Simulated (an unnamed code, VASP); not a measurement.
**K2S: VASP beside the unnamed code**

INCAR

```
SYSTEM = K2S
PREC = Accurate
ENCUT = 500
EDIFF = 1E-6
ISMEAR = -1
SIGMA = 0.05
LREAL = .FALSE.
LASPH = .TRUE.
NELM = 120
ALGO = Normal
ISIF = 2
LWAVE = .FALSE.
LCHARG = .FALSE.
GGA = PE
NBANDS = 19
GGA_COMPAT = .FALSE.
```

KPOINTS

```
Automatic mesh
0
G
  6 6 6
  0 0 0
```

File POSCAR:

```
K2S
1.0
    0.0000000000      3.6312664021      3.6312664021
    3.6312664021      0.0000000000      3.6312664021
    3.6312664021      3.6312664021      0.0000000000
K S
2 1
Direct
    0.2500000000      0.2500000000      0.2500000000
    0.7500000000      0.7500000000      0.7500000000
    0.0000000000      0.0000000000      0.0000000000
```

Contents of input.yaml:

```yaml
crystal:
  lattice:
    - [0.0, 3.6312664021, 3.6312664021]
    - [3.6312664021, 0.0, 3.6312664021]
    - [3.6312664021, 3.6312664021, 0.0]
  atoms:
    - { symbol: K, position: [0.25, 0.25, 0.25] }
    - { symbol: K, position: [0.75, 0.75, 0.75] }
    - { symbol: S, position: [0.0, 0.0, 0.0] }
kpoints:
  mp_grid: { grid: [6, 6, 6] }
scf:
  occupations: { method: fermi_dirac, width: 0.05 }
hamiltonian:
  xc: pbe
  pseudopotentials: { kind: all_electron, lapw: { basis_error: 0.001 } }
output:
  forces: true
  stress: true
  eigenvalues: true
```

Change from the starting cell: volume scaled by 0.94.

Alike in both runs: task single point; functional PBE; k mesh 6 × 6 × 6; occupations fermi-dirac, width 0.05 eV; no spin polarisation.

|  | VASP | unnamed code |
| --- | --- | --- |
| version | VASP 6.6.1 | unnamed code |
| potentials or method | VASP PAW PBE potentials, release 64 (K_sv, S), cutoff 500 eV | all-electron LAPW, scalar-relativistic |

|  | VASP | unnamed code | unnamed code less VASP |
| --- | --- | --- | --- |
| gap on the k mesh at the Fermi level (eV) | 2.53 | 2.53 | +0.001 |
| least direct gap on the mesh (eV) | 2.78 | 2.79 | +0.002 |
| pressure (GPa) | 1.8 | 1.8 | -0.05 |

The unnamed code ran all-electron here, and VASP with PAW potentials.

How long it took:

- unnamed code: 1.6 s of wall time on 2 threads of an Arm Neoverse V2, started by `dft run input.yaml --threads 2 --pin off --max-ram 6144MiB --backend cpu --events-out ev --progress --plain --runs-dir out`.

Each run was timed once on a shared host, so it is rough. A run may also have computed things that aren't shown. The unnamed code was a development build. These times show the scale of the cost.
